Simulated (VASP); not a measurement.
# C (C2/m) in VASP: notebook

The runs below take C through single point, with r2SCAN.

All numbers are computed with VASP 6.6.1; they aren't measurements. Logs are shortened: lines on timing, memory, paths and dates and some standing lists are left out, and cuts for length are marked.

### Step 1. The cell of the first run

The structure is monoclinic, space group C2/m (No. 12). Conventional cell: a = 2.456 Å, b = 6.696 Å, c = 2.456 Å, α = 90.00°, β = 120.00°, γ = 90.00°. Within 1.6 Å of C (site symmetry m) lie 2 C at 1.22 to 1.37 Å.

### Step 2. Single point, r2SCAN (atom 1 (C) moved by (-0.300, +0.000) A along [1 1 0] and z)

Input file POSCAR:

```
C
1.0
    0.0000000000      2.1270000000      3.3480000000
    1.2280000000      0.0000000000      3.3480000000
    1.2280000000      2.1270000000      0.0000000000
C
2
Direct
    0.2031764915      0.7968235085      0.0304305352
    0.8333300000      0.1666700000      0.8333300000
```

Input file INCAR.step1:

```
SYSTEM = C
ALGO = Normal
EDIFF = 1E-4
ENCUT = 520
GGA = PE
ISMEAR = 0
LASPH = .True.
LCHARG = .False.
LREAL = .False.
LWAVE = .True.
NBANDS = 11
NELM = 60
PREC = Accurate
SIGMA = 0.05
```

Input file INCAR.step2:

```
SYSTEM = C
ALGO = Normal
EDIFF = 1E-6
ENCUT = 520
ISIF = 2
ISMEAR = 0
ISTART = 1
LASPH = .True.
LCHARG = .False.
LMIXTAU = .True.
LREAL = .False.
LWAVE = .False.
METAGGA = R2SCAN
NBANDS = 11
NELM = 60
PREC = Accurate
SIGMA = 0.05
```

Input file KPOINTS:

```
k-points
0
Gamma
  14 14 14
  0 0 0
```

Potentials or basis: VASP PAW PBE potentials, release 64 (C).

Command:

```console
cat potpaw_PBE.64/C/POTCAR > POTCAR
cp INCAR.step1 INCAR
mpirun -np 1 vasp_std > vasp.out
cp INCAR.step2 INCAR
mpirun -np 1 vasp_std > vasp.out
```

OUTCAR:

```text
SYSTEM = C
   EDIFF = 1E-6
   ENCUT = 520
   ISIF = 2
   ISMEAR = 0
   ISTART = 1
   LASPH = .True.
   LREAL = .False.
   METAGGA = R2SCAN
   NELM = 60
   PREC = Accurate

 ion  position               nearest neighbor table
   1  0.203  0.797  0.030-   2 1.22   2 1.37   2 1.71
   2  0.833  0.167  0.833-   1 1.22   1 1.37   1 1.71

  LATTYP: Found a face centered orthorhombic cell.
 ALAT       =     2.4560000000
 B/A-ratio  =     1.7320846906
 C/A-ratio  =     2.7263843648

  Lattice vectors:

 A1 = (   0.0000000000,   2.1270000000,   3.3480000000)
 A2 = (   1.2280000000,   0.0000000000,   3.3480000000)
 A3 = (   1.2280000000,   2.1270000000,   0.0000000000)

Analysis of symmetry for initial positions (statically):
=====================================================================
 Subroutine PRICEL returns:
 Original cell was already a primitive cell.

 Routine SETGRP: Setting up the symmetry group for a
 face centered orthorhombic supercell.

 Subroutine GETGRP returns: Found  4 space group operations
 (whereof  2 operations were pure point group operations)
 out of a pool of  8 trial point group operations.

The static configuration has the point symmetry C_1h.
 The point group associated with its full space group is C_2h.

Analysis of symmetry for dynamics (positions and initial velocities):
=====================================================================
 Subroutine PRICEL returns:
 Original cell was already a primitive cell.

 Routine SETGRP: Setting up the symmetry group for a
 face centered orthorhombic supercell.

 Subroutine GETGRP returns: Found  4 space group operations
 (whereof  2 operations were pure point group operations)
 out of a pool of  8 trial point group operations.

The dynamic configuration has the point symmetry C_1h.
 The point group associated with its full space group is C_2h.

 Subroutine INISYM returns: Found  4 space group operations
 (whereof  2 operations are pure point group operations),
 and found     1 'primitive' translations

----------------------------------------------------------------------------------------

                                     Primitive cell

  volume of cell :      17.4897

  direct lattice vectors                    reciprocal lattice vectors
     0.000000000  2.127000000  3.348000000    -0.407166124  0.235072873  0.149342891
     1.228000000  0.000000000  3.348000000     0.407166124 -0.235072873  0.149342891
     1.228000000  2.127000000  0.000000000     0.407166124  0.235072873 -0.149342891

  length of vectors
     3.966513961  3.566102635  2.456036034     0.493301943  0.493301943  0.493301943

  position of ions in fractional coordinates (direct lattice)
     0.203176492  0.796823508  0.030430535
     0.833330000  0.166670000  0.833330000

  ion indices of the primitive-cell ions
   primitive index   ion index
                 1           1
                 2           2

----------------------------------------------------------------------------------------

 KPOINTS: k-points

Automatic generation of k-mesh.
 Grid dimensions read from file:
 generate k-points for:   14   14   14

 Generating k-lattice:

  Cartesian coordinates                     Fractional coordinates (reciprocal lattice)
    -0.029083295  0.016790919  0.010667349     0.071428571  0.000000000  0.000000000
     0.029083295 -0.016790919  0.010667349     0.000000000  0.071428571  0.000000000
     0.029083295  0.016790919 -0.010667349     0.000000000  0.000000000  0.071428571

  Length of vectors
     0.035235853  0.035235853  0.035235853

  Shift w.r.t. Gamma in fractional coordinates (k-lattice)
     0.000000000  0.000000000  0.000000000

 Subroutine IBZKPT returns following result:
 ===========================================

 Found    744 irreducible k-points:

 Following reciprocal coordinates:
            Coordinates               Weight
  0.000000  0.000000  0.000000      1.000000
  0.071429  0.000000  0.000000      4.000000
 -0.071429 -0.071429 -0.071429      4.000000
  0.142857  0.000000  0.000000      4.000000
 -0.142857 -0.142857 -0.142857      4.000000
  0.214286  0.000000  0.000000      4.000000
[... 16 lines left out ...]
  0.357143  0.071429 -0.000000      4.000000
 -0.357143 -0.357143 -0.285714      4.000000
 [... further k-points ...]
   k-points           NKPTS =    744   k-points in BZ     NKDIM =    744   number of bands    NBANDS=     11
   number of dos      NEDOS =    301   number of ions     NIONS =      2
   total plane-waves  NPLWV =  15120
   dimension x,y,z NGX =    30 NGY =   28 NGZ =   18
   dimension x,y,z NGXF=    60 NGYF=   56 NGZF=   36
   ions per type =               2
   NGX,Y,Z   is equivalent  to a cutoff of  12.57, 13.05, 12.18 a.u.
   NGXF,Y,Z  is equivalent  to a cutoff of  25.15, 26.11, 24.37 a.u.
 SYSTEM =  C
   PREC   = accura    normal or accurate (medium, high low for compatibility)
   ISTART =      1    job   : 0-new  1-cont  2-samecut
   ICHARG =      0    charge: 1-file 2-atom 10-const
   ISPIN  =      1    spin polarized calculation?
   LNONCOLLINEAR =      F non collinear calculations
   LSORBIT =      F    spin-orbit coupling
   LASPH  =      T    aspherical Exc in radial PAW
   ENCUT  =  520.0 eV  38.22 Ry    6.18 a.u.   7.38  6.63  4.57*2*pi/ulx,y,z
   NELM   =     60;   NELMIN=  2; NELMDL=  0     # of ELM steps
   EDIFF  = 0.1E-05   stopping-criterion for ELM
   LREAL  =      F    real-space projection
   EDIFFG = 0.1E-04   stopping-criterion for IOM
   NSW    =      0    number of steps for IOM
   IBRION =     -1    ionic relax: 0-MD 1-quasi-New 2-CG
   NFREE  =      0    steps in history (QN), initial steepest desc. (CG)
   ISIF   =      2    stress and relaxation
   ISYM   =      2    0-nonsym 1-usesym 2-fastsym
   POTIM  = 0.5000    time-step for ionic-motion
   TEBEG  =    0.0;   TEEND  =   0.0 temperature during run
   PSTRESS=    0.0 pullay stress
   NELECT =       8.0000    total number of electrons
   NUPDOWN=      -1.0000    fix difference up-down
   EMIN   =  10.00;   EMAX   =-10.00  energy-range for DOS
   EFERMI =   0.00;   METHOD = LEGACY
   ISMEAR =     0;   SIGMA  =   0.05  broadening in eV -4-tet -1-fermi 0-gaus
   EFERMI_NEDOS =   21; number of points for ismear=-14 and -15
   IALGO  =     38    algorithm
   IMIX   =      4    mixing-type and parameters
     AMIX     =   0.40;   BMIX     =  1.00
     AMIX_MAG =   1.60;   BMIX_MAG =  1.00
  volume/ion in A,a.u.               =       8.74        59.01
  Fermi-wavevector in a.u.,A,eV,Ry     =   1.261376  2.383654 21.647797  1.591068
  Thomas-Fermi vector in A             =   2.394838
   LORBIT       =      0    0 simple, 1 ext, 2 COOP (PROOUT), +10 PAW based schemes
   METAGGA = R2SCAN    functional components
   LHFCALC =     F    Hartree Fock is set to
   AEXX    =    0.0000 exact exchange contribution
   IVDW    =     0    specifies the selected vdW correction
   LEPSILON=     F    determine dielectric tensor
   LRPA    =     F    only Hartree local field effects (RPA)
 non-spin polarized calculation
 Gauss-broadening in eV      SIGMA  =   0.05
  energy-cutoff  :      520.00
  volume of cell :       17.49
 maximum number of plane-waves:       499
 NGX is ok and might be reduce to    30

 number of electron       8.0000000 magnetization

 Free energy of the ion-electron system (eV)
  ---------------------------------------------------
  ext. energy  EPLUGINS =         0.00000000
  ---------------------------------------------------
  free energy    TOTEN  =       -17.93311427 eV

  energy without entropy =      -17.93304211  energy(sigma->0) =      -17.93307819

 E-fermi :   5.0181     XC(G=0): -11.1182

 val. band max:        4.9726779441   @ k =  -0.3571   0.1429   0.4286
 cond. band min:       5.0401033214   @ k =   0.0000   0.3571   0.3571
 fundamental gap:      0.0674253773
 Fermi energy:         5.0180644159

 k-point     1 :       0.0000    0.0000    0.0000
  band No.  band energies     occupation
      1     -16.4651      2.00000
      2      -2.8445      2.00000
      3      -2.6435      2.00000
      4       6.8156      0.00000
      5       7.8287      0.00000
      6       9.2911      0.00000
      7      17.4359      0.00000
      8      17.6512      0.00000
      9      19.9440      0.00000
     10      27.7238      0.00000
     11      29.9446      0.00000

 k-point     2 :       0.0714    0.0000    0.0000
  band No.  band energies     occupation
      1     -16.3384      2.00000
      2      -3.0846      2.00000
      3      -2.5237      2.00000
      4       6.0754      0.00000
      5       8.1215      0.00000
      6       9.5158      0.00000
      7      17.0392      0.00000
      8      17.8906      0.00000
      9      20.1762      0.00000
     10      28.2482      0.00000
     11      29.1687      0.00000

 k-point     3 :      -0.0714   -0.0714   -0.0714
  band No.  band energies     occupation
      1     -16.3321      2.00000
      2      -2.9595      2.00000
      3      -2.5487      2.00000
      4       4.9387      1.97514
      5       8.9947      0.00000
      6       9.8456      0.00000
      7      17.3468      0.00000
      8      17.6323      0.00000
      9      20.2452      0.00000
     10      28.2047      0.00000
     11      28.4789      0.00000
[... 267 lines left out ...]
 k-point    23 :       0.3571    0.0714   -0.0000
  band No.  band energies     occupation
      1     -14.4369      2.00000
      2      -6.0562      2.00000
      3      -1.0973      2.00000
      4       1.6197      2.00000
      5       9.0736      0.00000
      6      11.0616      0.00000
      7      13.5912      0.00000
      8      20.7609      0.00000
      9      24.0486      0.00000
     10      25.5861      0.00000
     11      27.9720      0.00000

 k-point    24 :      -0.3571   -0.3571   -0.2857
  band No.  band energies     occupation
      1     -14.3493      2.00000
      2      -4.2240      2.00000
      3      -2.4105      2.00000
      4      -1.5367      2.00000
      5      11.5480      0.00000
      6      12.5457      0.00000
      7      14.5934      0.00000
      8      20.3036      0.00000
      9      22.2244      0.00000
     10      25.1056      0.00000
     11      28.3154      0.00000

 [... further k-points ...]

------------------------ aborting loop because EDIFF is reached ----------------------------------------

  FORCE on cell =-STRESS in cart. coord.  units (eV):
  Direction    XX          YY          ZZ          XY          YZ          ZX
  --------------------------------------------------------------------------------------
  -------------------------------------------------------------------------------------
  Total        1.9881200      8.3792009      0.0620200     -1.6874186      0.0000000      0.0000000
  in kB      182.1259660    767.5945567      5.6814741   -154.5795795      0.0000000      0.0000000
  external PRESSURE =     318.4673323 kB  Pullay stress =       0.0000000 kB

 VOLUME and BASIS-vectors are now :
 -----------------------------------------------------------------------------
  energy-cutoff  :      520.00
  volume of cell :       17.49
      direct lattice vectors                 reciprocal lattice vectors
     0.000000000  2.127000000  3.348000000    -0.407166124  0.235072873  0.149342891
     1.228000000  0.000000000  3.348000000     0.407166124 -0.235072873  0.149342891
     1.228000000  2.127000000  0.000000000     0.407166124  0.235072873 -0.149342891

 POSITION                                       TOTAL-FORCE (eV/Angst)
 -----------------------------------------------------------------------------------
      1.01587      0.49688      3.34800         4.020954     10.622357      0.000000
      1.22800      3.54499      3.34800        -4.020954    -10.622357      0.000000
 -----------------------------------------------------------------------------------
    total drift:                                0.000000     -0.000003     -0.000002

  FREE ENERGIE OF THE ION-ELECTRON SYSTEM (eV)
  ---------------------------------------------------
  free  energy   TOTEN  =       -17.9331142683 eV

  energy  without entropy=      -17.9330421116  energy(sigma->0) =      -17.93307819
```

Wall time 8.1 min (1 thread of Intel Xeon Platinum 8559C (Emerald Rapids), shared host); peak memory 0.23 GiB.

What came out:

| Item | Value |
| --- | --- |
| Free energy | -17.9331 eV |
| Pressure | 31.8 GPa |
| Largest force | 11.358 eV/Å |
| Band gap on the k mesh | zero (bands 4 and 5 overlap by 3.49 eV) |

Forces in eV/Å, atoms in the order of the input:
```
C     4.021  10.622   0.000
C    -4.021 -10.622   0.000
```

Caveat: the cell differs from its parent crystal (atom 1 (C) moved by (-0.300, +0.000) A along [1 1 0] and z); the stress differs along the axes, from 1 to 77 GPa; the PAW data sets were made with another functional, which shifts forces and pressure a little.

### Step 3. Single point, r2SCAN (atom 1 (C) moved by (+0.000, -0.300) A along [1 1 0] and z)

Edit POSCAR of step 2 so:

```diff
@@ -8,3 +8,3 @@
 Direct
-    0.2031764915      0.7968235085      0.0304305352
+    0.1218671326      0.7885271326      0.2114728674
     0.8333300000      0.1666700000      0.8333300000
```

Input file INCAR.step1:

```
  PREC = Accurate
  ENCUT = 520
  ISMEAR = 0
  SIGMA = 0.05
  LREAL = F
  LASPH = T
  NELM = 100
  NBANDS = 11
  GGA = PE
  ALGO = Normal
  EDIFF = 1E-4
  LWAVE = T
  LCHARG = F
```

Input file INCAR.step2:

```
  PREC = Accurate
  ENCUT = 520
  EDIFF = 1E-6
  ISMEAR = 0
  SIGMA = 0.05
  LREAL = F
  LASPH = T
  NELM = 100
  ALGO = Normal
  ISIF = 2
  LWAVE = F
  LCHARG = F
  METAGGA = R2SCAN
  LMIXTAU = T
  NBANDS = 11
  ISTART = 1
```

Input file KPOINTS:

```
Automatic mesh
0
Gamma
  14 14 14
```

Potentials or basis: VASP PAW PBE potentials, release 64 (C).

Command:

```console
cat potpaw_PBE.64/C/POTCAR > POTCAR
cp INCAR.step1 INCAR
mpirun -np 1 vasp_std > vasp.out
cp INCAR.step2 INCAR
mpirun -np 1 vasp_std > vasp.out
```

Wall time 8 min (1 thread of Intel Xeon Platinum 8559C (Emerald Rapids), shared host); peak memory 0.23 GiB.

It converged, with:

- Free energy: -19.0916 eV
- Pressure: -3.5 GPa
- Largest force: 5.194 eV/Å
- Band gap on the k mesh: zero (bands 4 and 5 overlap by 0.17 eV)

Forces in eV/Å, atoms in the order of the input:
```
C    0.000  0.036  5.194
C    0.000 -0.036 -5.194
```

Stress tensor (GPa, compression positive):
```
  1.65   0.00   0.00
  0.00   1.15   0.46
  0.00   0.46 -13.24
```

Levels at points of the mesh, in eV from the Fermi level:
| k point | band 1 | band 2 | band 3 | band 4 | band 5 | band 6 | band 7 | band 8 |
| --- | --- | --- | --- | --- | --- | --- | --- | --- |
| (0.00, 0.00, 0.00) | -20.65 | -6.59 | -2.34 | -2.31 | 2.76 | 8.77 | 8.84 | 13.17 |
| (0.50, 0.00, 0.00) | -14.93 | -13.54 | -5.96 | -2.11 | 0.61 | 7.99 | 13.60 | 15.74 |
| (0.00, 0.00, 0.50) | -14.92 | -13.55 | -5.96 | -2.74 | 1.98 | 8.01 | 11.06 | 15.88 |
| (0.50, 0.50, 0.00) | -20.33 | -8.93 | -2.36 | -2.33 | 8.74 | 8.80 | 9.44 | 11.41 |
| (0.50, 0.00, 0.50) | -15.04 | -13.64 | -5.92 | -1.52 | 1.94 | 8.21 | 12.12 | 12.12 |
| (0.00, 0.50, 0.50) | -14.79 | -13.44 | -5.99 | -3.22 | 0.59 | 7.82 | 13.97 | 17.77 |

Caveat: the cell differs from its parent crystal (atom 1 (C) moved by (+0.000, -0.300) A along [1 1 0] and z); the stress differs along the axes, from -13 to 2 GPa; the PAW data sets were made with another functional, which shifts forces and pressure a little.

[end of part 1 of 2]

The gap in the log of VASP goes by the Fermi energy; the results here count the filled bands.